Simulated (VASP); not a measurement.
# ZnS (F-43m) in VASP: single point with PBE

Aim: the single point of ZnS with PBE.

Program: VASP 6.6.1. These are calculated values, not measurements. Logs are shortened: lines on timing, memory, paths and dates and some standing lists are left out, and cuts for length are marked.

**What was measured.**

From “Electronic, vibrational, and thermodynamic properties of ZnS (zincblende and rocksalt structure)”, 2009, arxiv:0911.5022, for a bulk crystal of ZnS at 19 K: band gap 3.85 eV (direct).

The runs below are set against these values where they give the same quantity.

**1. The cell of the first run**

Symmetry: F-43m, No. 216, cubic system. The conventional cell has a = 5.443 Å, b = 5.443 Å, c = 5.443 Å, α = 90.00°, β = 90.00°, γ = 90.00°. Zn (site symmetry -43m) has 4 S at 2.36 Å within 3.1 Å. Within 3.1 Å of S (site symmetry -43m) lie 4 Zn at 2.36 Å.

**2. Single point, PBE**

INCAR

```
PREC = Accurate ; ENCUT = 500
EDIFF = 1E-6 ; ISMEAR = 0
SIGMA = 0.05 ; LREAL = False
LASPH = True ; NELM = 120
ALGO = Normal ; ISIF = 2
LWAVE = False ; LCHARG = False
GGA = PE ; NBANDS = 66
GGA_COMPAT = False
```

KPOINTS

```
Automatic mesh
0
Gamma
  8 4 4
```

POSCAR

```
ZnS
1.0
    3.8487553787      0.0000000000      0.0000000000
    0.0000000000      9.4274868225      0.0000000000
    0.0000000000      0.0000000000      6.6662398618
Zn S
6 6
Direct
    0.5000000000      0.7500000000      0.5000000000
    0.5000000000      0.0833333333      0.1666666667
    0.5000000000      0.4166666667      0.8333333333
    1.0000000000      0.7500000000      0.0000000000
    0.0000000000      0.0833333333      0.6666666667
    1.0000000000      0.4166666667      0.3333333333
    0.0000000000      0.0000000000      0.0000000000
    0.0000000000      0.3333333333      0.6666666667
    1.0000000000      0.6666666667      0.3333333333
    0.5000000000      0.0000000000      0.5000000000
    0.5000000000      0.3333333333      0.1666666667
    0.5000000000      0.6666666667      0.8333333333
```

Potentials or basis: VASP PAW PBE potentials, release 64 (Zn, S).

Launch:

```console
cat potpaw_PBE.64/Zn/POTCAR potpaw_PBE.64/S/POTCAR > POTCAR
mpirun -np 1 vasp_std > vasp.out
```

OUTCAR:

```text
PREC = Accurate
   ENCUT = 500
   EDIFF = 1E-6
   ISMEAR = 0
   LREAL = False
   LASPH = True
   NELM = 120
   ISIF = 2
   GGA = PE

 ion  position               nearest neighbor table
   1  0.500  0.750  0.500-  12 2.36  10 2.36   9 2.36   9 2.36
   2  0.500  0.083  0.167-  10 2.36  11 2.36   7 2.36   7 2.36
   3  0.500  0.417  0.833-  12 2.36   8 2.36   8 2.36  11 2.36
   4  0.000  0.750  0.000-   9 2.36   7 2.36  12 2.36  12 2.36
   5  0.000  0.083  0.667-   7 2.36   8 2.36  10 2.36  10 2.36
   6  0.000  0.417  0.333-   9 2.36  11 2.36  11 2.36   8 2.36
   7  0.000  0.000  0.000-   5 2.36   4 2.36   2 2.36   2 2.36
   8  0.000  0.333  0.667-   5 2.36   3 2.36   3 2.36   6 2.36
   9  0.000  0.667  0.333-   4 2.36   6 2.36   1 2.36   1 2.36
  10  0.500  0.000  0.500-   2 2.36   1 2.36   5 2.36   5 2.36
  11  0.500  0.333  0.167-   2 2.36   6 2.36   6 2.36   3 2.36
  12  0.500  0.667  0.833-   1 2.36   3 2.36   4 2.36   4 2.36

  LATTYP: Found a simple orthorhombic cell.
 ALAT       =     3.8487553787
 B/A-ratio  =     1.7320508076
 C/A-ratio  =     2.4494897428

  Lattice vectors:

 A1 = (  -3.8487553787,   0.0000000000,   0.0000000000)
 A2 = (   0.0000000000,   0.0000000000,   6.6662398618)
 A3 = (   0.0000000000,   9.4274868225,   0.0000000000)

Analysis of symmetry for initial positions (statically):
=====================================================================
 Subroutine PRICEL returns following result:

  LATTYP: Found a face centered cubic cell.
 ALAT       =     5.4429620545

  Lattice vectors:

 A1 = (  -1.9243776893,   3.1424956072,   1.1110399772)
 A2 = (  -3.8487553787,   0.0000000000,  -0.0000000000)
 A3 = (  -1.9243776893,   0.0000000000,   3.3331199309)

   6 primitive cells build up your supercell.

 Routine SETGRP: Setting up the symmetry group for a
 simple orthorhombic supercell.

 Subroutine GETGRP returns: Found  2 space group operations
 (whereof  2 operations were pure point group operations)
 out of a pool of  8 trial point group operations.

The static configuration has the point symmetry C_1h.

Analysis of symmetry for dynamics (positions and initial velocities):
=====================================================================
 Subroutine PRICEL returns following result:

  LATTYP: Found a face centered cubic cell.
 ALAT       =     5.4429620545

  Lattice vectors:

 A1 = (  -1.9243776893,   3.1424956072,   1.1110399772)
 A2 = (  -3.8487553787,   0.0000000000,  -0.0000000000)
 A3 = (  -1.9243776893,   0.0000000000,   3.3331199309)

   6 primitive cells build up your supercell.

 Routine SETGRP: Setting up the symmetry group for a
 simple orthorhombic supercell.

 Subroutine GETGRP returns: Found  2 space group operations
 (whereof  2 operations were pure point group operations)
 out of a pool of  8 trial point group operations.

The dynamic configuration has the point symmetry C_1h.

 Subroutine INISYM returns: Found  2 space group operations
 (whereof  2 operations are pure point group operations),
 and found     6 'primitive' translations

----------------------------------------------------------------------------------------

                                     Primitive cell

  volume of cell :      40.3131

  direct lattice vectors                    reciprocal lattice vectors
    -1.924377689  3.142495607  1.111039977     0.000000000  0.318218424  0.000000000
    -3.848755379  0.000000000 -0.000000000    -0.259824255 -0.106072808 -0.150009604
    -1.924377689  0.000000000  3.333119931    -0.000000000 -0.106072808  0.300019207

  length of vectors
     3.848755378  3.848755379  3.848755379     0.318218424  0.318218424  0.318218424

  position of ions in fractional coordinates (direct lattice)
     0.250000000  0.250000000  0.250000000
     0.000000000  0.000000000  1.000000000

  ion indices of the primitive-cell ions
   primitive index   ion index
                 1           1
                 2          10

----------------------------------------------------------------------------------------

 KPOINTS: Automatic mesh

Automatic generation of k-mesh.
 Grid dimensions read from file:
 generate k-points for:    8    4    4

 Generating k-lattice:

  Cartesian coordinates                     Fractional coordinates (reciprocal lattice)
     0.032478032  0.000000000  0.000000000     0.125000000  0.000000000  0.000000000
     0.000000000  0.026518202  0.000000000     0.000000000  0.250000000  0.000000000
     0.000000000  0.000000000  0.037502401     0.000000000  0.000000000  0.250000000

  Length of vectors
     0.032478032  0.026518202  0.037502401

  Shift w.r.t. Gamma in fractional coordinates (k-lattice)
     0.000000000  0.000000000  0.000000000

 Subroutine IBZKPT returns following result:
 ===========================================

 Found     50 irreducible k-points:

 Following reciprocal coordinates:
            Coordinates               Weight
  0.000000  0.000000  0.000000      1.000000
  0.125000  0.000000  0.000000      2.000000
  0.250000  0.000000  0.000000      2.000000
  0.375000  0.000000  0.000000      2.000000
  0.500000  0.000000  0.000000      1.000000
  0.000000  0.250000  0.000000      2.000000
[... 16 lines left out ...]
  0.125000  0.250000  0.250000      4.000000
 -0.125000 -0.250000  0.250000      4.000000
 [... further k-points ...]
   k-points           NKPTS =     50   k-points in BZ     NKDIM =     50   number of bands    NBANDS=     66
   number of dos      NEDOS =    301   number of ions     NIONS =     12
   total plane-waves  NPLWV =  98000
   dimension x,y,z NGX =    28 NGY =   70 NGZ =   50
   dimension x,y,z NGXF=    56 NGYF=  140 NGZF=  100
   ions per type =               6   6
   NGX,Y,Z   is equivalent  to a cutoff of  12.09, 12.34, 12.47 a.u.
   NGXF,Y,Z  is equivalent  to a cutoff of  24.19, 24.69, 24.94 a.u.
 SYSTEM =  unknown system
   PREC   = accura    normal or accurate (medium, high low for compatibility)
   ISTART =      0    job   : 0-new  1-cont  2-samecut
   ICHARG =      2    charge: 1-file 2-atom 10-const
   ISPIN  =      1    spin polarized calculation?
   LNONCOLLINEAR =      F non collinear calculations
   LSORBIT =      F    spin-orbit coupling
   LASPH  =      T    aspherical Exc in radial PAW
   ENCUT  =  500.0 eV  36.75 Ry    6.06 a.u.   7.02 17.19 12.15*2*pi/ulx,y,z
   NELM   =    120;   NELMIN=  2; NELMDL= -5     # of ELM steps
   EDIFF  = 0.1E-05   stopping-criterion for ELM
   LREAL  =      F    real-space projection
   EDIFFG = 0.1E-04   stopping-criterion for IOM
   NSW    =      0    number of steps for IOM
   IBRION =     -1    ionic relax: 0-MD 1-quasi-New 2-CG
   NFREE  =      0    steps in history (QN), initial steepest desc. (CG)
   ISIF   =      2    stress and relaxation
   ISYM   =      2    0-nonsym 1-usesym 2-fastsym
   POTIM  = 0.5000    time-step for ionic-motion
   TEBEG  =    0.0;   TEEND  =   0.0 temperature during run
   PSTRESS=    0.0 pullay stress
   NELECT =     108.0000    total number of electrons
   NUPDOWN=      -1.0000    fix difference up-down
   EMIN   =  10.00;   EMAX   =-10.00  energy-range for DOS
   EFERMI =   0.00;   METHOD = LEGACY
   ISMEAR =     0;   SIGMA  =   0.05  broadening in eV -4-tet -1-fermi 0-gaus
   EFERMI_NEDOS =   21; number of points for ismear=-14 and -15
   IALGO  =     38    algorithm
   IMIX   =      4    mixing-type and parameters
     AMIX     =   0.40;   BMIX     =  1.00
     AMIX_MAG =   1.60;   BMIX_MAG =  1.00
  volume/ion in A,a.u.               =      20.16       136.02
  Fermi-wavevector in a.u.,A,eV,Ry     =   1.251268  2.364554 21.302257  1.565672
  Thomas-Fermi vector in A             =   2.385223
   LORBIT       =      0    0 simple, 1 ext, 2 COOP (PROOUT), +10 PAW based schemes
   GGA     = PE    functional components
   LHFCALC =     F    Hartree Fock is set to
   AEXX    =    0.0000 exact exchange contribution
   IVDW    =     0    specifies the selected vdW correction
   LEPSILON=     F    determine dielectric tensor
   LRPA    =     F    only Hartree local field effects (RPA)
 non-spin polarized calculation
 Gauss-broadening in eV      SIGMA  =   0.05
  energy-cutoff  :      500.00
  volume of cell :      241.88
 maximum number of plane-waves:      6184
   NGX = 15   NGY = 35   NGZ = 25

 number of electron     107.9999945 magnetization

 Free energy of the ion-electron system (eV)
  ---------------------------------------------------
  ext. energy  EPLUGINS =         0.00000000
  ---------------------------------------------------
  free energy    TOTEN  =       -41.11392719 eV

  energy without entropy =      -41.11392719  energy(sigma->0) =      -41.11392719

 E-fermi :   2.1372     XC(G=0):  -9.5289

 val. band max:        1.9082021958   @ k =   0.0000   0.0000   0.0000
 cond. band min:       3.9286951282   @ k =   0.0000   0.0000   0.0000
 fundamental gap:      2.0204929324
 Fermi energy:         2.1371583963

 k-point     1 :       0.0000    0.0000    0.0000
  band No.  band energies     occupation
      1     -11.0844      2.00000
      2     -10.4498      2.00000
      3     -10.4498      2.00000
      4     -10.1300      2.00000
      5     -10.1300      2.00000
      6      -9.8983      2.00000
[... 58 lines left out ...]
     65       8.3185      0.00000
     66       8.3185      0.00000

 k-point     2 :       0.1250    0.0000    0.0000
  band No.  band energies     occupation
      1     -11.0086      2.00000
      2     -10.3966      2.00000
      3     -10.3966      2.00000
      4     -10.0972      2.00000
      5     -10.0972      2.00000
      6      -9.8985      2.00000
[... 1507 lines left out ...]
     65       8.2121      0.00000
     66       8.6118      0.00000

 k-point    24 :      -0.1250   -0.2500    0.2500
  band No.  band energies     occupation
      1     -10.8641      2.00000
      2     -10.5414      2.00000
      3     -10.2880      2.00000
      4     -10.1660      2.00000
      5     -10.1660      2.00000
      6      -9.9147      2.00000
[... 58 lines left out ...]
     65       8.1057      0.00000
     66       8.1057      0.00000

 [... further k-points ...]

------------------------ aborting loop because EDIFF is reached ----------------------------------------

  FORCE on cell =-STRESS in cart. coord.  units (eV):
  Direction    XX          YY          ZZ          XY          YZ          ZX
  --------------------------------------------------------------------------------------
  -------------------------------------------------------------------------------------
  Total        0.2446243      0.2418488      0.2435780      0.0000000      0.0007617      0.0000000
  in kB        1.6203653      1.6019811      1.6134349      0.0000000      0.0050455      0.0000000
  external PRESSURE =       1.6119271 kB  Pullay stress =       0.0000000 kB

 VOLUME and BASIS-vectors are now :
 -----------------------------------------------------------------------------
  energy-cutoff  :      500.00
  volume of cell :      241.88
      direct lattice vectors                 reciprocal lattice vectors
     3.848755379  0.000000000  0.000000000     0.259824255  0.000000000  0.000000000
     0.000000000  9.427486823  0.000000000     0.000000000  0.106072808  0.000000000
     0.000000000  0.000000000  6.666239862     0.000000000  0.000000000  0.150009604

 POSITION                                       TOTAL-FORCE (eV/Angst)
 -----------------------------------------------------------------------------------
      1.92438      7.07062      3.33312         0.000000      0.000082      0.000115
      1.92438      0.78562      1.11104        -0.000000      0.000082      0.000115
      1.92438      3.92812      5.55520        -0.000000      0.000082      0.000115
      0.00000      7.07062      0.00000        -0.000000      0.000082      0.000115
      0.00000      0.78562      4.44416        -0.000000      0.000082      0.000115
      0.00000      3.92812      2.22208        -0.000000      0.000082      0.000115
      0.00000      0.00000      0.00000         0.000000     -0.000082     -0.000115
      0.00000      3.14250      4.44416         0.000000     -0.000082     -0.000115
      0.00000      6.28499      2.22208         0.000000     -0.000082     -0.000115
      1.92438      0.00000      3.33312         0.000000     -0.000082     -0.000115
      1.92438      3.14250      1.11104         0.000000     -0.000082     -0.000115
      1.92438      6.28499      5.55520         0.000000     -0.000082     -0.000115
 -----------------------------------------------------------------------------------
    total drift:                                0.000000     -0.000029      0.000008

  FREE ENERGIE OF THE ION-ELECTRON SYSTEM (eV)
  ---------------------------------------------------
  free  energy   TOTEN  =       -41.1139271897 eV

  energy  without entropy=      -41.1139271897  energy(sigma->0) =      -41.11392719
```

Run time: 17 min. Hardware: 1 thread of Oxide Virtual Turin-like, shared host; peak memory 0.61 GiB.

What came out:

```yaml
Free_energy: -41.1139 eV
Pressure: 0.2 GPa
Band_gap_on_the_k_mesh: 2.02 eV
```

**3. Against experiment**

Step 2. A measured gap of ZnS is 3.85 eV (direct; 19 K; quoted in “Electronic, vibrational, and thermodynamic properties of ZnS (zincblende and rocksalt structure)”, 2009, arxiv:0911.5022); the calculated 2.02 eV misses it by -1.83 eV. The value is that of PBE on a finite k mesh, which can miss the band edges, without temperature or zero-point motion. Semilocal functionals fall short of measured gaps as a rule.
